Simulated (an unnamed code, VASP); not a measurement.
Mg5ZnO6 in VASP and in the unnamed code

File INCAR:

```
SYSTEM = Mg5ZnO6
PREC = Accurate
ENCUT = 600
EDIFF = 1E-6
ISMEAR = 0
SIGMA = 0.1
LREAL = .FALSE.
LASPH = .TRUE.
NELM = 100
ALGO = Normal
ISIF = 3
LWAVE = .FALSE.
LCHARG = .FALSE.
GGA = PE
IBRION = 2
NSW = 90
EDIFFG = -0.04
```

Contents of KPOINTS:

```
Automatic mesh
0
G
  6 6 2
  0 0 0
```

File POSCAR:

```
Mg5ZnO6
1.0
    3.0187913742      0.0000000000      0.0000000000
   -1.5093956871      2.6143500188      0.0000000000
    0.0000000000      0.0000000000     14.7673278216
Mg Zn O
5 1 6
Direct
    0.3333333333      0.6666666667      0.8323042667
    0.6666666667      0.3333333333      0.1676957333
    0.3333333333      0.6666666667      0.3338966698
    0.0000000000      0.0000000000      0.5000000000
    0.6666666667      0.3333333333      0.6661033302
    0.0000000000      0.0000000000      0.0000000000
    0.6666666667      0.3333333333      0.9133950012
    0.3333333333      0.6666666667      0.0866049988
    0.0000000000      0.0000000000      0.2508633090
    0.6666666667      0.3333333333      0.4169515992
    0.3333333333      0.6666666667      0.5830484008
    0.0000000000      0.0000000000      0.7491366910
```

Input for the unnamed code:

```yaml
crystal:
  lattice:
    - [3.0187913742, 0.0, 0.0]
    - [-1.5093956871, 2.6143500188, 0.0]
    - [0.0, 0.0, 14.7673278216]
  atoms:
    - { symbol: Mg, position: [0.3333333333, 0.6666666667, 0.8323042667] }
    - { symbol: Mg, position: [0.6666666667, 0.3333333333, 0.1676957333] }
    - { symbol: Mg, position: [0.3333333333, 0.6666666667, 0.3338966698] }
    - { symbol: Mg, position: [0.0, 0.0, 0.5] }
    - { symbol: Mg, position: [0.6666666667, 0.3333333333, 0.6661033302] }
    - { symbol: Zn, position: [0.0, 0.0, 0.0] }
    - { symbol: O, position: [0.6666666667, 0.3333333333, 0.9133950012] }
    - { symbol: O, position: [0.3333333333, 0.6666666667, 0.0866049988] }
    - { symbol: O, position: [0.0, 0.0, 0.250863309] }
    - { symbol: O, position: [0.6666666667, 0.3333333333, 0.4169515992] }
    - { symbol: O, position: [0.3333333333, 0.6666666667, 0.5830484008] }
    - { symbol: O, position: [0.0, 0.0, 0.749136691] }
basis:
  ecutwfc: 420
kpoints:
  mp_grid: { grid: [6, 6, 2] }
hamiltonian:
  xc: pbe
scf:
  occupations: { method: gaussian, width: 0.1 }
  lower_state_search: "off"
output:
  forces: true
  stress: true
  eigenvalues: true
relax:
  adjacent_minimum: "off"
  f_tol: 0.04
  max_steps: 70
  cell: { stress_tol: 0.4 }
```

Alike in both runs: task relaxation of cell and atoms; functional PBE; k mesh 6 × 6 × 2; occupations gaussian, width 0.1 eV; no spin polarisation.

|  | VASP | unnamed code |
| --- | --- | --- |
| version | VASP 6.6.1 | unnamed code |
| potentials or method | VASP PAW PBE potentials, release 64 (Mg, Zn, O) | scalar-relativistic, plane waves, PAW |
| plane-wave cutoff (eV) | 600 | 420 |
| valence electrons in the cell | 58 | 98 |

```tsv
	VASP	unnamed code	unnamed code less VASP
gap on the k mesh at the Fermi level, each at its own relaxed structure (eV)	3.33	3.30	-0.025
relaxed volume (Å³/atom)	9.65	9.71	+0.060
relaxed length of the cell vector where the two differ most in proportion (Å)	3.013	3.019	+0.0063
```

VASP's potentials hold 58 valence electrons a cell and the unnamed code's 98, so a difference there can come from the potentials and not from the codes.

Time and hardware:

- unnamed code: 23 s of wall time on 1 thread of an Intel Xeon at 2.5 GHz (Skylake/Cascade Lake), started by `dft run input.yaml --threads 1 --pin off --max-ram 2560MiB --backend cpu --events-out ev --progress --plain --runs-dir out`.

Each time is that of a single run on a host shared with other jobs, which can slow it. The unnamed code's time covers its whole relaxation, of 2 steps. The unnamed code was a development build. These times show the scale of the cost.
